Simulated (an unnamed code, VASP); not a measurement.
**Al in VASP and in the unnamed code**

INCAR

```
PREC = Accurate
ENCUT = 400
EDIFF = 1E-6
ISMEAR = 1
SIGMA = 0.1
LREAL = False
LASPH = True
NELM = 120
ALGO = Normal
ISIF = 2
LWAVE = False
LCHARG = False
LDIPOL = True
IDIPOL = 3
DIPOL = 0.5 0.5 0.337
GGA = PE
IVDW = 12
NBANDS = 14
GGA_COMPAT = False
NELMDL = -8
```

KPOINTS

```
Automatic mesh
0
Gamma
  21 21 1
```

Contents of POSCAR:

```
Al
1.0
    2.8939869520      0.0000000000      0.0000000000
   -1.4469934760      2.5062662187      0.0000000000
    0.0000000000      0.0000000000     30.7965841153
Al
4
Direct
    0.0000000000      0.0000000000      0.2272979358
    0.6666666667      0.3333333333      0.3007071817
    0.3333333333      0.6666666667      0.3727041208
    0.0000000000      0.0000000000      0.4462780657
```

Input for the unnamed code:

```yaml
crystal:
  lattice:
    - [2.893986952, 0.0, 0.0]
    - [-1.446993476, 2.5062662187, 0.0]
    - [0.0, 0.0, 30.7965841153]
  atoms:
    - { symbol: Al, position: [0.0, 0.0, 0.2272979358] }
    - { symbol: Al, position: [0.6666666667, 0.3333333333, 0.3007071817] }
    - { symbol: Al, position: [0.3333333333, 0.6666666667, 0.3727041208] }
    - { symbol: Al, position: [0.0, 0.0, 0.4462780657] }
basis:
  ecutwfc: 420
kpoints:
  mp_grid: { grid: [21, 21, 1] }
hamiltonian:
  xc: pbe
  dispersion: d3bj
  pseudopotentials: { kind: paw, paw: { folder: soft_1 } }
scf:
  occupations: { method: methfessel_paxton, width: 0.1 }
  n_extra_bands: 7
  max_iter: 160
output:
  forces: true
  eigenvalues: true
  write_density: true
  write_potential: true
  elf: true
  volumetric_format: npy
efield:
  axis: 3
  dipole_correction: true
```

Alike in both runs: task single point; functional PBE; dispersion D3(BJ); k mesh 21 × 21 × 1; occupations methfessel-paxton of order 1, width 0.1 eV; no spin polarisation.

```csv
,VASP,unnamed code
version,VASP 6.6.1,unnamed code
potentials or method,"VASP PAW PBE potentials, release 64 (Al)","scalar-relativistic, plane waves, PAW"
plane-wave cutoff (eV),400,420
valence electrons in the cell,12,12
```

```csv
,VASP,unnamed code,unnamed code less VASP
gap on the k mesh at the Fermi level (eV),none,none,-
rms of the force components (eV/Å),0.009,0.009,+0.0002
```

Atom by atom the forces differ by 0.000 eV/Å (rms over components). A gap of «none» marks a metal or a gap that the smearing closes. The unnamed code's warnings: xc potential rough in thin density.

How long it took:

|  | VASP | unnamed code |
| --- | --- | --- |
| wall time | not given | 6.1 s |
| run on | 1 core | 4 threads |
| processor | Intel Xeon 8259CL | Intel Xeon Platinum 8259CL (Skylake/Cascade Lake) |
| launch command | `mpirun -np 1 vasp_std > vasp.out` | `dft run input.yaml --threads 4 --pin off --max-ram 10240MiB --backend cpu --events-out ev --progress --plain --runs-dir out` |

Each run was timed once on a host shared with other jobs, which can slow it. A run may also have computed things that aren't shown. The unnamed code was a development build.
